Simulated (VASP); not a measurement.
A run of VASP 6.6.1 is set up as follows.

File INCAR:

```
PREC     = Accurate       # precision mode
ENCUT    = 520            # plane-wave cutoff, eV
EDIFF    = 1E-7           # SCF threshold, eV
ISMEAR   = 0              # smearing method
SIGMA    = 0.1            # smearing width, eV
LREAL    = F              # projectors in reciprocal space
LASPH    = T              # aspherical terms in the spheres
NELM     = 60             # most SCF steps
ALGO     = Normal         # electronic algorithm
ISIF     = 2              # what is computed and relaxed
LWAVE    = F              # write WAVECAR
LCHARG   = T              # write CHGCAR
GGA      = PE             # functional
LELF     = T              # ELF
LVHAR    = T            
NBANDS   = 32             # bands
```

File KPOINTS:

```
regular mesh
0
Gamma
  8 8 4
```

The input POSCAR:

```
K2HfSe3
1.0
    4.6228973550      0.0000000000      0.0000000000
    0.0000000000      4.6228973550      0.0000000000
    0.0000000000      0.0000000000     10.7330484990
K Hf Se
2 1 3
Direct
    0.5000000000      0.5000000000      0.5000000000
    0.0000000000      0.0000000000      0.0000000000
    0.5000000000      0.5000000000      0.0000000000
    0.0000000000      0.0000000000      0.7349327189
    0.0000000000      0.0000000000      0.2650672811
    0.0000000000      0.0000000000      0.5000000000
```

Potentials or basis: VASP PAW PBE potentials, release 64 (K_sv, Hf_pv, Se).

Run with:

```sh
$ cat potpaw_PBE.64/K_sv/POTCAR potpaw_PBE.64/Hf_pv/POTCAR potpaw_PBE.64/Se/POTCAR > POTCAR
$ mpirun -np 1 vasp_std > vasp.out
```

What does it give for the band gap on the k mesh?

Zero (bands 23 and 24 overlap by 0.32 eV).

Predict the pressure.

0.0 GPa.

Estimate the largest force.

0.015 eV/Å.

Forces on the atoms (eV/Å):
```
K    0.000  0.000  0.000
K    0.000  0.000  0.000
Hf   0.000  0.000  0.000
Se   0.000  0.000 -0.015
Se   0.000  0.000  0.015
Se   0.000  0.000  0.000
```

Caveat: spin-orbit coupling is left out, which moves the levels of the heavy elements.

Cost: the PBE single point behind this (6 atoms in its input) needed 3.6 min of wall time on one MPI rank of Intel Xeon 6975P-C (Granite Rapids). The host was shared, so the time is rough.
